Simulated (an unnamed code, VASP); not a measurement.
# Hg2S in VASP and in the unnamed code

```
CELL_PARAMETERS angstrom
5.29773 0.00000 0.00000
0.00000 5.29773 0.00000
0.00000 0.00000 3.96726
ATOMIC_POSITIONS crystal
Hg 0.50000 0.00000 0.00000
Hg 0.00000 0.50000 0.00000
S 0.00000 0.00000 0.00000
```

Alike in both runs: task relaxation of cell and atoms; functional PBE; k mesh 10 × 10 × 12; occupations gaussian, width 0.1 eV; no spin polarisation.

```csv
,VASP,unnamed code
version,VASP 6.6.1,unnamed code
potentials or method,"VASP PAW PBE potentials, release 64 (Hg, S)","scalar-relativistic, plane waves, PAW"
plane-wave cutoff (eV),600,420
valence electrons in the cell,30,46
```

|  | VASP | unnamed code | unnamed code less VASP |
| --- | --- | --- | --- |
| gap on the k mesh at the Fermi level, each at its own relaxed structure (eV) | none | none | - |
| relaxed volume (Å³/atom) | 47.85 | 50.67 | +2.820 |
| relaxed length of the cell vector where the two differ most in proportion (Å) | 5.164 | 5.488 | +0.3238 |

A gap of «none» marks a metal or a gap that the smearing closes. One of these differences is far larger than is usual between the two programs; its cause wasn't traced. VASP's potentials hold 30 valence electrons a cell and the unnamed code's 46, so a difference there can come from the potentials and not from the codes. The unnamed code's warnings: xc potential rough in thin density.

Spin-orbit coupling is off throughout. Noted on VASP's run: the volume moved by over 15 %.

Run times:

|  | VASP | unnamed code |
| --- | --- | --- |
| wall time | not given | 8.5 min |
| run on | 1 core | 1 thread |
| processor | Intel Xeon 6975P-C (Granite Rapids) | Arm Neoverse V1 |
| launch command | `mpirun -np 1 vasp_std > vasp.out` | `dft run input.yaml --threads 1 --pin off --max-ram 2048MiB --backend cpu --events-out ev --progress --plain --runs-dir out` |

Each time is that of a single run on a shared host, so it is rough. The unnamed code's time covers its whole relaxation, of 17 steps. The unnamed code was a development build.
